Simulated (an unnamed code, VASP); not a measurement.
**AlNi3: VASP beside the unnamed code**

Contents of INCAR:

```
SYSTEM = AlNi3
ALGO = Fast
EDIFF = 1E-7
ENCUT = 520
GGA = PS
ISIF = 2
ISMEAR = 0
LASPH = .TRUE.
LCHARG = .TRUE.
LELF = .TRUE.
LREAL = .FALSE.
LVHAR = .TRUE.
LWAVE = .FALSE.
NBANDS = 24
NELM = 60
PREC = Accurate
SIGMA = 0.15
```

File KPOINTS:

```
k-points
0
G
  14 14 14
  0 0 0
```

Contents of POSCAR:

```
AlNi3
1.0
    0.0000000000      2.7984078593      2.7984078593
    2.7984078593      0.0000000000      2.7984078593
    2.7984078593      2.7984078593      0.0000000000
Al Ni
1 3
Direct
    0.4755909806      0.5244090194      0.5244090194
    0.2288094972      0.2711905028      0.2711905028
    0.0536019078     -0.0536019078     -0.0536019078
    0.7288094972      0.7711905028      0.7711905028
```

Input for the unnamed code:

```yaml
crystal:
  lattice:
    - [0.0, 2.7984078593, 2.7984078593]
    - [2.7984078593, 0.0, 2.7984078593]
    - [2.7984078593, 2.7984078593, 0.0]
  atoms:
    - { symbol: Al, position: [0.4755909806, 0.5244090194, 0.5244090194] }
    - { symbol: Ni, position: [0.2288094972, 0.2711905028, 0.2711905028] }
    - { symbol: Ni, position: [0.0536019078, -0.0536019078, -0.0536019078] }
    - { symbol: Ni, position: [0.7288094972, 0.7711905028, 0.7711905028] }
basis:
  ecutwfc: 420
kpoints:
  mp_grid: { grid: [14, 14, 14] }
hamiltonian:
  xc: pbesol
scf:
  occupations: { method: gaussian, width: 0.15 }
output:
  forces: true
  stress: true
  eigenvalues: true
```

Change from the starting cell: mode 7 (244.2 1/cm) frozen in, largest displacement -0.300 Å.

Alike in both runs: task single point; functional PBEsol; k mesh 14 × 14 × 14; occupations gaussian, width 0.15 eV; no spin polarisation.

|  | VASP | unnamed code |
| --- | --- | --- |
| version | VASP 6.6.1 | unnamed code |
| potentials or method | VASP PAW PBE potentials, release 64 (Al, Ni) | scalar-relativistic, plane waves, PAW |
| plane-wave cutoff (eV) | 520 | 420 |
| valence electrons in the cell | 33 | 57 |

```tsv
	VASP	unnamed code	unnamed code less VASP
gap on the k mesh at the Fermi level (eV)	none	none	-
pressure (GPa)	11.2	11.1	-0.08
traceless stress, the component that is largest in VASP (GPa)	-2.95	-3.06	-0.111
rms of the force components (eV/Å)	1.428	1.436	+0.0083
```

VASP's potentials were made for PBE, not for PBEsol. Atom by atom the forces differ by 0.009 eV/Å (rms over components). A gap of «none» marks a metal or a gap that the smearing closes. With one functional, cell and mesh, what is left measures potentials, basis and numerics. VASP's potentials hold 33 valence electrons a cell and the unnamed code's 57, so a difference there can come from the potentials and not from the codes.

Cost of the runs:

|  | VASP | unnamed code |
| --- | --- | --- |
| wall time | not given | 15 s |
| run on | 1 core | 2 threads |
| processor | AMD EPYC 9R45 (Zen 5) | Intel Xeon Platinum 8488C (Sapphire Rapids) |
| launch command | `mpirun -np 1 vasp_std > vasp.out` | `dft run input.yaml --threads 2 --pin off --max-ram 5120MiB --backend cpu --events-out ev --progress --plain --runs-dir out` |

Each run was timed once on a shared host, so it is rough. A run may also have computed things that aren't shown. The unnamed code was a development build. These times show the scale of the cost.
